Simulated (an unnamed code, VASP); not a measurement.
# Two plane-wave programs on K3NaTe2

```
K Na Te
1.0
     5.41645    3.12719    4.00980
    -5.41645    3.12719    4.00980
     0.00000   -6.25437    4.00980
K Na Te
3 1 2
Direct
  0.00000 0.50000 0.00000
  0.50000 0.00000 0.00000
  0.00000 0.00000 0.50000
  0.50000 0.50000 0.50000
  0.74298 0.74298 0.74298
  0.25702 0.25702 0.25702
```

Alike in both runs: task single point; functional PBE; k mesh 6 × 6 × 6; occupations gaussian, width 0.02 eV; no spin polarisation.

|  | VASP | unnamed code |
| --- | --- | --- |
| version | VASP 6.6.1 | unnamed code |
| potentials or method | VASP PAW PBE potentials, release 64 (K_sv, Na_pv, Te) | scalar-relativistic, plane waves, PAW |
| plane-wave cutoff (eV) | 500 | 420 |
| valence electrons in the cell | 46 | 68 |

|  | VASP | unnamed code | unnamed code less VASP |
| --- | --- | --- | --- |
| gap on the k mesh at the Fermi level (eV) | 1.23 | 1.24 | +0.003 |
| pressure (GPa) | 0.0 | 0.0 | -0.01 |

VASP's potentials hold 46 valence electrons a cell and the unnamed code's 68, so a difference there can come from the potentials and not from the codes.

Neither program's run includes spin-orbit coupling.

Cost of the runs:

|  | VASP | unnamed code |
| --- | --- | --- |
| wall time | not given | 36 s |
| run on | 1 core | 1 thread |
| processor | Intel Xeon 8259CL | Arm Neoverse V1 |
| launch command | `mpirun -np 1 vasp_std > vasp.out` | `dft run input.yaml --threads 1 --pin off --max-ram 2560MiB --backend cpu --events-out ev --progress --plain --runs-dir out` |

Each time is that of a single run on a host shared with other jobs, which can slow it. A run may also have computed things that aren't shown. The unnamed code was a development build.
